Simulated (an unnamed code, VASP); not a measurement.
One calculation of Si, two programs

INCAR

```
SYSTEM = Si
ALGO = Normal
EDIFF = 1E-6
ENCUT = 520
ISIF = 2
ISMEAR = 0
LASPH = .TRUE.
LCHARG = .FALSE.
LREAL = .FALSE.
LWAVE = .FALSE.
NBANDS = 16
NELM = 60
PREC = Accurate
SIGMA = 0.05
```

Contents of KPOINTS:

```
k-points
0
G
  10 10 6
  0 0 0
```

Contents of POSCAR:

```
Si
1.0
    0.0000000000     -2.7007989451     -2.7007989451
    0.0000000000      2.7007989451     -2.7007989451
    5.6538525117      0.0000000000      0.0000000000
Si
4
Direct
    0.5000000000      0.5000000000     -0.0061093033
    0.0000000000      0.0000000000      0.5061093033
    0.0000000000      0.5000000000      0.2500000000
    0.5000000000      0.0000000000      0.7500000000
```

Input for the unnamed code:

```yaml
crystal:
  lattice:
    - [0.0, -2.7007989451, -2.7007989451]
    - [0.0, 2.7007989451, -2.7007989451]
    - [5.6538525117, 0.0, 0.0]
  atoms:
    - { symbol: Si, position: [0.5, 0.5, -0.0061093033] }
    - { symbol: Si, position: [0.0, 0.0, 0.5061093033] }
    - { symbol: Si, position: [0.0, 0.5, 0.25] }
    - { symbol: Si, position: [0.5, 0.0, 0.75] }
basis:
  ecutwfc: 420
kpoints:
  mp_grid: { grid: [10, 10, 6] }
hamiltonian:
  xc: lda
  pseudopotentials: { kind: paw, paw: { folder: soft_1 } }
scf:
  occupations: { method: gaussian, width: 0.05 }
output:
  forces: true
  stress: true
  eigenvalues: true
```

Change from the starting cell: mode 6 frozen in at -0.033 Å, normal strain along x +0.0467.

Alike in both runs: task single point; functional LDA; k mesh 10 × 10 × 6; occupations gaussian, width 0.05 eV; no spin polarisation.

|  | VASP | unnamed code |
| --- | --- | --- |
| version | VASP 6.6.1 | unnamed code |
| potentials or method | VASP PAW LDA potentials, release 64 (Si), cutoff 520 eV | scalar-relativistic, plane waves, PAW |
| valence electrons in the cell | 16 | 16 |

```tsv
	VASP	unnamed code	unnamed code less VASP
gap on the k mesh at the Fermi level (eV)	0.26	0.27	+0.003
least direct gap on the mesh (eV)	0.78	0.78	+0.003
pressure (GPa)	-3.9	-4.0	-0.04
traceless stress, the component that is largest in VASP (GPa)	-3.20	-3.20	0.000
rms of the force components (eV/Å)	0.225	0.224	-0.0001
```

LDA's correlation is that of Perdew and Zunger in VASP and of Perdew and Wang (1992) in the unnamed code. Atom by atom the forces differ by 0.000 eV/Å (rms over components).

Time and hardware:

- unnamed code: 18 s of wall time on 1 thread of an Arm Neoverse N1, started by `dft run input.yaml --threads 1 --pin off --max-ram 2048MiB --backend cpu --events-out ev --progress --plain --runs-dir out`.

Each run was timed once on a shared host, so it is rough. A time includes anything else that the run computed. The unnamed code was a development build.
